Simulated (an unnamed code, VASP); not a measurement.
# Two plane-wave programs on MgO

INCAR

```
SYSTEM = MgO
  PREC = Accurate
  ENCUT = 520
  EDIFF = 1E-6
  ISMEAR = 0
  SIGMA = 0.02
  LREAL = .False.
  LASPH = .True.
  NELM = 120
  ALGO = Normal
  ISIF = 2
  LWAVE = .False.
  LCHARG = .True.
  LDIPOL = .True.
  IDIPOL = 3
  DIPOL = 0.5 0.5 0.500
  GGA = CA
  LELF = .True.
  LVHAR = .True.
  LVACPOTAV = .True.
  NBANDS = 11
  GGA_COMPAT = .False.
  NELMDL = -8
```

Contents of KPOINTS:

```
regular mesh
0
Gamma
  9 9 1
  0 0 0
```

The input POSCAR:

```
MgO
1.0
    3.2500000000      0.0000000000      0.0000000000
   -1.6250000000      2.8145825623      0.0000000000
    0.0000000000      0.0000000000     28.0000000000
Mg O
1 1
Direct
    0.3333333333      0.6666666667      0.5127500000
    0.6666666667      0.3333333333      0.4872500000
```

Input for the unnamed code:

```yaml
crystal:
  lattice:
    - [3.25, 0.0, 0.0]
    - [-1.625, 2.8145825623, 0.0]
    - [0.0, 0.0, 28.0]
  atoms:
    - { symbol: Mg, position: [0.3333333333, 0.6666666667, 0.51275] }
    - { symbol: O, position: [0.6666666667, 0.3333333333, 0.48725] }
  periodic: [true, true, false]
basis:
  ecutwfc: 420
kpoints:
  mp_grid: { grid: [9, 9, 1] }
hamiltonian:
  xc: lda
scf:
  occupations: { method: gaussian, width: 0.02 }
output:
  forces: true
  stress: true
  eigenvalues: true
```

Alike in both runs: task single point; functional LDA; k mesh 9 × 9 × 1; occupations gaussian, width 0.02 eV; no spin polarisation.

|  | VASP | unnamed code |
| --- | --- | --- |
| version | VASP 6.6.1 | unnamed code |
| potentials or method | VASP PAW LDA potentials, release 64 (Mg, O), cutoff 520 eV | scalar-relativistic, plane waves, PAW |
| valence electrons in the cell | 8 | 16 |

|  | VASP | unnamed code | unnamed code less VASP |
| --- | --- | --- | --- |
| gap on the k mesh at the Fermi level (eV) | 1.06 | 1.08 | +0.022 |
| least direct gap on the mesh (eV) | 1.06 | 1.08 | +0.022 |
| rms of the force components (eV/Å) | 2.122 | 2.101 | -0.0209 |

LDA's correlation is that of Perdew and Zunger in VASP and of Perdew and Wang (1992) in the unnamed code. Atom by atom the forces differ by 0.021 eV/Å (rms over components). VASP's potentials hold 8 valence electrons a cell and the unnamed code's 16, so a difference there can come from the potentials and not from the codes.

Cost of the runs:

- unnamed code: 0.67 s of wall time on 4 threads of an Intel Xeon 6975P-C (Granite Rapids), started by `dft run input.yaml --threads 4 --pin off --max-ram 12288MiB --backend cpu --events-out ev --progress --plain --runs-dir out`.

Each run was timed once on a shared host, so it is rough. A run may also have computed things that aren't shown. The unnamed code was a development build.
